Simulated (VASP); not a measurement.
A run of VASP 6.6.1 is set up as follows.

Contents of INCAR:

```
ALGO = Normal
EDIFF = 1E-6
ENCUT = 500
GGA = PS
GGA_COMPAT = False
ISIF = 2
ISMEAR = 0
LASPH = True
LCHARG = False
LREAL = False
LWAVE = False
NBANDS = 15
NELM = 120
PREC = Accurate
SIGMA = 0.15
```

The input KPOINTS:

```
k-points
0
Gamma
  8 8 5
```

File POSCAR:

```
CaB2
1.0
    3.2264300000      0.0000000000      0.0000000000
   -1.6132150000      2.7941710000      0.0000000000
    0.0000000000      0.0000000000      4.0673920000
Ca B
1 2
Direct
    0.0309940089      0.0000000000      0.0000000000
    0.3333333333      0.6666666667      0.5000000000
    0.6666666667      0.3333333333      0.5000000000
```

Potentials or basis: VASP PAW PBE potentials, release 64 (Ca_sv, B).

The run is started by

```sh
$ cat potpaw_PBE.64/Ca_sv/POTCAR potpaw_PBE.64/B/POTCAR > POTCAR
$ mpirun -np 1 vasp_std > vasp.out
```

Q: What does it give for the largest force?

A: 0.391 eV/Å.

Q: Estimate the pressure.

A: -2.8 GPa.

Forces in eV/Å, atoms in the order of the input:
```
Ca  -0.391  0.000  0.000
B    0.195 -0.015  0.000
B    0.195  0.015  0.000
```

Caveat: the PAW data sets were made with another functional, which shifts forces and pressure a little.

The PBEsol single point behind this (3 atoms in its input) took 26 s on one MPI rank of Intel Xeon 8481C. The host was shared, so the time is rough.
